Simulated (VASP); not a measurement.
**Hf5C3: single point with PBE**

Crystal: Hf5C3.

```
Hf C
1.0
    -1.81372    2.99097    5.96268
     1.81372   -2.99097    5.96268
     1.81372    2.99097   -5.96268
Hf C
5 3
Cartesian
  0.0000 1.5085 4.1992
  1.8137 1.4825 -1.7635
  1.8137 1.4825 1.7635
  0.0000 1.5085 7.7262
  0.0000 2.9910 0.0000
  1.8137 0.0000 3.6517
  0.0000 2.9910 2.3110
  1.8137 0.0000 0.0000
```

The cell was generated, and may not be a known phase.

- Program: VASP 6.6.1
- Task: single point
- Functional: PBE
- Potentials or basis: VASP PAW PBE potentials, release 64 (Hf_pv, C)
- Cutoff: 520 eV
- k mesh: 10 × 10 × 10
- Occupations: gaussian, width 0.1 eV
- Spin: no spin polarisation
- Dipole correction: no
- Further INCAR settings: ALGO = Normal; EDIFF = 1e-06; NBANDS = 41

```
Pressure               : -0.6 GPa
Largest force          : 0.016 eV/Å
Band gap on the k mesh : zero (bands 31 and 32 overlap by 1.02 eV)
```

Forces in eV/Å, atoms in the order of the input:
```
Hf   0.000 -0.013 -0.003
Hf   0.000  0.013 -0.003
Hf   0.000  0.013  0.003
Hf   0.000 -0.013  0.003
Hf   0.000  0.000  0.000
C    0.000  0.000  0.016
C    0.000  0.000 -0.016
C    0.000  0.000  0.000
```

Stress tensor (GPa, compression positive):
```
-0.50  0.00  0.00
 0.00 -0.69  0.00
 0.00  0.00 -0.53
```

Levels at points of the mesh, in eV from the Fermi level:
| k point | band 27 | band 28 | band 29 | band 30 | band 31 | band 32 | band 33 | band 34 | band 35 | band 36 |
| --- | --- | --- | --- | --- | --- | --- | --- | --- | --- | --- |
| (0.00, 0.00, 0.00) | -2.86 | -1.93 | -0.61 | -0.44 | -0.19 | -0.16 | 0.56 | 1.34 | 1.62 | 2.76 |
| (0.50, 0.00, 0.00) | -1.99 | -1.07 | -0.31 | -0.30 | 0.30 | 1.04 | 1.07 | 1.34 | 1.46 | 1.51 |
| (0.00, 0.50, 0.00) | -1.83 | -1.60 | -1.11 | -0.22 | 0.06 | 0.36 | 0.70 | 0.89 | 1.68 | 2.13 |
| (0.50, 0.50, 0.00) | -1.88 | -1.27 | -0.90 | -0.76 | -0.62 | -0.28 | 0.83 | 0.92 | 1.08 | 1.37 |
| (0.50, 0.50, 0.50) | -2.02 | -1.63 | -0.89 | -0.07 | 0.72 | 0.73 | 0.82 | 0.88 | 1.52 | 1.73 |

It took 60 min on 1 thread of Intel Xeon 8259CL, with other jobs on the host, peak memory 0.89 GiB.

Caveat: spin-orbit coupling is left out, which moves the levels of the heavy elements.
